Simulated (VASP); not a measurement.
## Ti2Al3N3 (an interface model): single point with PBE

The system is Ti2Al3N3 (an interface model).

```
CELL_PARAMETERS angstrom
3.00287 0.00000 0.00000
-1.50144 2.60056 0.00000
0.00000 0.00000 22.51811
ATOMIC_POSITIONS crystal
N 0.33333 0.66667 0.26645
N 0.00000 0.00000 0.36945
N 0.66667 0.33333 0.48096
Ti 0.66667 0.33333 0.30071
Ti 0.33333 0.66667 0.41888
Al 0.00000 0.00000 0.52718
Al 0.66667 0.33333 0.62753
Al 0.33333 0.66667 0.72750
```

- Program: VASP 6.6.1
- Task: single point
- Functional: PBE
- Potentials or basis: VASP PAW PBE potentials, release 64 (N, Ti_sv, Al)
- Cutoff: 520 eV
- k mesh: 15 × 15 × 1
- Occupations: methfessel-paxton, width 0.1 eV
- Spin: no spin polarisation

```
Largest force          : 0.049 eV/Å
Band gap on the k mesh : zero (bands 24 and 25 overlap by 0.82 eV)
```

Forces in eV/Å, atoms in the order of the input:
```
N    0.000  0.000 -0.043
N    0.000  0.000 -0.033
N    0.000  0.000  0.009
Ti   0.000  0.000  0.049
Ti   0.000  0.000  0.026
Al   0.000  0.000 -0.012
Al   0.000  0.000  0.007
Al   0.000  0.000 -0.004
```

Levels at points of the mesh, in eV from the Fermi level:
```tsv
k point	band 21	band 22	band 23	band 24	band 25	band 26	band 27	band 28
(0.00, 0.00, 0.00)	-2.35	-2.12	-2.12	0.37	0.37	0.90	1.16	1.72
```

Run time: 4.3 min on 1 thread of Intel(R) Xeon(R) Processor (Emerald Rapids) (shared host), peak memory 0.39 GiB.
